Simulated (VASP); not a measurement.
AlFe, 2 atoms in the cell. The structure is cubic, space group Pm-3m (No. 221). The conventional cell has a = 2.910 Å, b = 2.910 Å, c = 2.910 Å, α = 90.00°, β = 90.00°, γ = 90.00°. Fe (site symmetry m-3m) has 8 Al at 2.52 Å and 6 Fe at 2.91 Å within 3.3 Å. Al (site symmetry m-3m) has 8 Fe at 2.52 Å and 6 Al at 2.91 Å within 3.3 Å. 

| Item | Value |
| --- | --- |
| Program | VASP 6.6.1 |
| Task | relaxation of cell and atoms |
| Functional | PBEsol |
| Potentials or basis | VASP PAW PBE potentials, release 64 (Fe, Al) |
| Cutoff | 600 eV |
| k mesh | 9 × 9 × 9 |
| Occupations | fermi-dirac, width 0.05 eV |
| Spin | collinear spin, ferromagnetic start |
| Starting moments | [3.0, 0.0] μB |
| Target pressure | 10 GPa |
| Dipole correction | no |
| Further INCAR settings | ALGO = Normal; EDIFF = 1e-06; IBRION = 2; EDIFFG = -0.01; NSW = 60; ISIF = 3 |

Potentials or basis: VASP PAW PBE potentials, release 64 (Fe, Al).

The run is started by

```console
$ cat potpaw_PBE.64/Fe/POTCAR potpaw_PBE.64/Al/POTCAR > POTCAR
$ mpirun -np 1 vasp_std > vasp.out
```

Hardware: 1 thread of Intel(R) Xeon(R) 6975P-C (Granite Rapids) (shared host).

**Question.** How long does it take, and how much memory?

**Answer.** Wall time 35 s on 1 thread of Intel(R) Xeon(R) 6975P-C (Granite Rapids), with other jobs on the host, peak memory 0.17 GiB. Counts: scf iterations 62, k points 35, ion steps 7.
